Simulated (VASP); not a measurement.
# Sn2Ge16PbC (P1) in VASP: single point with PBE

Aim: the single point of Sn2Ge16PbC with PBE.

All numbers are computed with VASP 6.6.1; they aren't measurements. Logs are shortened: lines on timing, memory, paths and dates and some standing lists are left out, and cuts for length are marked.

### Step 1. The cell of the first run

The typed cell holds 20 atoms: a = 7.031 Å, b = 7.036 Å, c = 10.919 Å, α = 84.48°, β = 71.13°, γ = 72.58°.

### Step 2. Single point, PBE

INCAR reads:

```
PREC = Accurate
ENCUT = 520
EDIFF = 1E-6
ISMEAR = 0
SIGMA = 0.1
LREAL = Auto
LASPH = True
NELM = 60
ALGO = Normal
ISIF = 2
LWAVE = False
LCHARG = False
GGA = PE
ISYM = 0
NBANDS = 151
```

KPOINTS reads:

```
Automatic mesh
0
Gamma
  2 2 2
  0.5 0.5 0.5
```

POSCAR reads:

```
Sn2Ge16PbC
1.0
    2.9461700848      2.9381545569      5.6676025334
   -2.9458668561     -2.9450825885      5.6709149349
    8.7841786777     -5.8310166126      2.8383208044
C Ge Sn Pb
1 16 2 1
Direct
    0.0778940779      0.3812110645      0.6036208672
    0.1889835377      0.0559233892      0.6045203626
    0.1068126381      0.4891572305      0.7639973679
    0.6183883144      1.0067756252      0.7783925154
   -0.0203228120      0.9986052974      0.9903917901
    0.3975171032     -0.0193169206      0.2264823303
    0.2700578253      0.4950373829      0.4497043308
    0.8053688693      1.0010172883      0.3994674124
    0.7539971287      0.4892082111      0.6001799639
    0.5029243638      0.4764677285     -0.0112174738
    0.5805378743      0.8739765444      0.5908659534
    0.4842426783      0.3742627140      0.7816089900
    0.9833601042      0.8755827983      0.7837410302
    0.7716735250      0.8894386642      0.2005769154
    0.6651987312      0.3713818088      0.4197166843
    0.1633653955      0.8767248486      0.4252826006
    0.8791034832      0.3657765247     -0.0310053275
    0.8756683462      0.4982761050      0.1918992908
    0.2774173773      0.3699335626      0.2201875731
    0.3781668469      0.8780212818      0.9984361381
```

Potentials or basis: VASP PAW PBE potentials, release 64 (C, Ge_d, Sn_d, Pb_d).

Run with:

```bash
$ cat potpaw_PBE.64/C/POTCAR potpaw_PBE.64/Ge_d/POTCAR potpaw_PBE.64/Sn_d/POTCAR potpaw_PBE.64/Pb_d/POTCAR > POTCAR
$ mpirun -np 1 vasp_std > vasp.out
```

OUTCAR:

```text
PREC = Accurate
   ENCUT = 520
   EDIFF = 1E-6
   ISMEAR = 0
   LREAL = Auto
   LASPH = True
   NELM = 60
   ISIF = 2
   GGA = PE
   ISYM = 0

 ion  position               nearest neighbor table
   1  0.078  0.381  0.604-   7 2.05   3 2.06   9 2.19   2 2.19
   2  0.189  0.056  0.605-   1 2.19  16 2.51  13 2.51  11 2.63
   3  0.107  0.489  0.764-   1 2.06  17 2.54  12 2.60  13 2.60
   4  0.618  0.007  0.778-  11 2.45  13 2.47  12 2.47  20 2.71
   5  0.980  0.999  0.990-  17 2.48  14 2.48  13 2.48  20 2.70
   6  0.398  0.981  0.226-  14 2.44  16 2.46  19 2.61  20 2.71
[... 12 lines left out ...]
  19  0.277  0.370  0.220-   6 2.61  10 2.69   7 2.71  18 2.81
  20  0.378  0.878  0.998-  10 2.70   5 2.70   4 2.71   6 2.71

IMPORTANT INFORMATION: All symmetrisations will be switched off!
NOSYMM: (Re-)initialisation of all symmetry stuff for point group C_1.

----------------------------------------------------------------------------------------

                                     Primitive cell

  volume of cell :     487.6996

  direct lattice vectors                    reciprocal lattice vectors
     2.946170085  2.938154557  5.667602533     0.050662557  0.119285811  0.088266482
    -2.945866856 -2.945082589  5.670914935    -0.084862296 -0.084935595  0.088145324
     8.784178678 -5.831016613  2.838320804     0.068389600 -0.068491918 -0.000043679

  length of vectors
     7.030959312  7.036399590 10.918727708     0.156801695  0.148947181  0.096789886

  position of ions in fractional coordinates (direct lattice)
     0.077894078  0.381211065  0.603620867
     0.188983538  0.055923389  0.604520363
     0.106812638  0.489157230  0.763997368
     0.618388314  0.006775625  0.778392515
     0.979677188  0.998605297  0.990391790
     0.397517103  0.980683079  0.226482330
[... 12 lines left out ...]
     0.277417377  0.369933563  0.220187573
     0.378166847  0.878021282  0.998436138

  ion indices of the primitive-cell ions
   primitive index   ion index
                 1           1
                 2           2
                 3           3
                 4           4
                 5           5
                 6           6
[... 12 lines left out ...]
                19          19
                20          20

----------------------------------------------------------------------------------------

 KPOINTS: Automatic mesh

Automatic generation of k-mesh.
 Grid dimensions read from file:
 generate k-points for:    2    2    2
[... 47 lines left out ...]
   IBRION =     -1    ionic relax: 0-MD 1-quasi-New 2-CG
   NFREE  =      0    steps in history (QN), initial steepest desc. (CG)
   ISIF   =      2    stress and relaxation
   ISYM   =      0    0-nonsym 1-usesym 2-fastsym
   POTIM  = 0.5000    time-step for ionic-motion
   TEBEG  =    0.0;   TEEND  =   0.0 temperature during run
   PSTRESS=    0.0 pullay stress
   NELECT =     270.0000    total number of electrons
   NUPDOWN=      -1.0000    fix difference up-down
   EMIN   =  10.00;   EMAX   =-10.00  energy-range for DOS
   EFERMI =   0.00;   METHOD = LEGACY
   ISMEAR =     0;   SIGMA  =   0.10  broadening in eV -4-tet -1-fermi 0-gaus
   EFERMI_NEDOS =   21; number of points for ismear=-14 and -15
   IALGO  =     38    algorithm
   IMIX   =      4    mixing-type and parameters
     AMIX     =   0.40;   BMIX     =  1.00
     AMIX_MAG =   1.60;   BMIX_MAG =  1.00
  volume/ion in A,a.u.               =      24.38       164.56
  Fermi-wavevector in a.u.,A,eV,Ry     =   1.344246  2.540256 24.585675  1.806996
  Thomas-Fermi vector in A             =   2.472255
   LORBIT       =      0    0 simple, 1 ext, 2 COOP (PROOUT), +10 PAW based schemes
   GGA     = PE    functional components
   LHFCALC =     F    Hartree Fock is set to
   AEXX    =    0.0000 exact exchange contribution
   IVDW    =     0    specifies the selected vdW correction
   LEPSILON=     F    determine dielectric tensor
   LRPA    =     F    only Hartree local field effects (RPA)
 non-spin polarized calculation
 Gauss-broadening in eV      SIGMA  =   0.10
  energy-cutoff  :      520.00
  volume of cell :      487.70
 maximum number of plane-waves:     13153
 NGX is ok and might be reduce to    54

 number of electron     269.9999998 magnetization

 Free energy of the ion-electron system (eV)
  ---------------------------------------------------
  ext. energy  EPLUGINS =         0.00000000
  ---------------------------------------------------
  free energy    TOTEN  =       -89.02516442 eV

  energy without entropy =      -89.02503296  energy(sigma->0) =      -89.02509869

 E-fermi :   4.6943     XC(G=0):  -9.6513

 val. band max:        4.4617125727   @ k =  -0.2500  -0.2500   0.2500
 cond. band min:       4.9262779922   @ k =  -0.2500  -0.2500   0.2500
 fundamental gap:      0.4645654195
 Fermi energy:         4.6943114350

 k-point     1 :       0.2500    0.2500    0.2500
  band No.  band energies     occupation
      1     -20.1417      2.00000
      2     -20.1305      2.00000
      3     -20.1148      2.00000
      4     -20.0963      2.00000
      5     -20.0913      2.00000
      6     -20.0809      2.00000
[... 589 lines left out ...]
    146       6.8307      0.00000
    147       7.2723      0.00000
 [bands above 147 left out]

------------------------ aborting loop because EDIFF is reached ----------------------------------------

  FORCE on cell =-STRESS in cart. coord.  units (eV):
  Direction    XX          YY          ZZ          XY          YZ          ZX
  --------------------------------------------------------------------------------------
  -------------------------------------------------------------------------------------
  Total       -0.2556809     -0.2225548     -0.2440304      0.0261232     -0.0194339     -0.0050177
  in kB       -0.8399559     -0.7311307     -0.8016821      0.0858191     -0.0638437     -0.0164840
  external PRESSURE =      -0.7909229 kB  Pullay stress =       0.0000000 kB

 VOLUME and BASIS-vectors are now :
 -----------------------------------------------------------------------------
  energy-cutoff  :      520.00
  volume of cell :      487.70
      direct lattice vectors                 reciprocal lattice vectors
     2.946170085  2.938154557  5.667602533     0.050662557  0.119285811  0.088266482
    -2.945866856 -2.945082589  5.670914935    -0.084862296 -0.084935595  0.088145324
     8.784178678 -5.831016613  2.838320804     0.068389600 -0.068491918 -0.000043679

 POSITION                                       TOTAL-FORCE (eV/Angst)
 -----------------------------------------------------------------------------------
      4.40881     -4.41356      4.31656         0.005828      0.001634      0.013847
      5.70225     -3.13440      3.10404         0.009921      0.001513     -0.003611
      5.58479     -5.58166      5.54781         0.001961      0.001537      0.002645
      8.63946     -2.74185      5.75253        -0.007182      0.008090      0.000663
      8.64432     -5.83752     14.02648        -0.005666     -0.001264     -0.005406
      0.27165     -3.04085      8.45717         0.002786      0.008780     -0.002934
[... 12 lines left out ...]
      1.66171     -1.55831      4.29512        -0.003448     -0.008716     -0.010577
      7.29805     -7.29663      9.95637        -0.007366      0.000188     -0.002824
 -----------------------------------------------------------------------------------
    total drift:                               -0.001710     -0.002292      0.007866

  FREE ENERGIE OF THE ION-ELECTRON SYSTEM (eV)
  ---------------------------------------------------
  free  energy   TOTEN  =       -89.0251644191 eV

  energy  without entropy=      -89.0250329623  energy(sigma->0) =      -89.02509869
```

It took 16 min on 1 thread of Intel Xeon (Emerald Rapids), shared host; peak memory 0.66 GiB.

Results:

```
Free energy            : -89.0252 eV
Pressure               : -0.1 GPa
Largest force          : 0.015 eV/Å
Band gap on the k mesh : 0.46 eV
```

Forces in eV/Å, atoms in the order of the input:
```
C    0.006  0.002  0.014
Ge   0.010  0.002 -0.004
Ge   0.002  0.002  0.003
Ge  -0.007  0.008  0.001
Ge  -0.006 -0.001 -0.005
Ge   0.003  0.009 -0.003
Ge   0.003  0.000  0.002
Ge  -0.006  0.002 -0.004
Ge   0.002 -0.009 -0.007
Ge  -0.008 -0.001  0.006
Ge  -0.003  0.000  0.002
Ge   0.005  0.006  0.002
Ge   0.002 -0.006  0.003
Ge   0.004  0.005  0.003
Ge  -0.001  0.000 -0.002
Ge  -0.005 -0.006 -0.002
Ge   0.007 -0.009 -0.001
Sn   0.003  0.006  0.008
Sn  -0.003 -0.009 -0.011
Pb  -0.007  0.000 -0.003
```

Caveat: spin-orbit coupling is left out, which moves the levels of the heavy elements; a shifted mesh leaves out Γ, where band edges can lie.
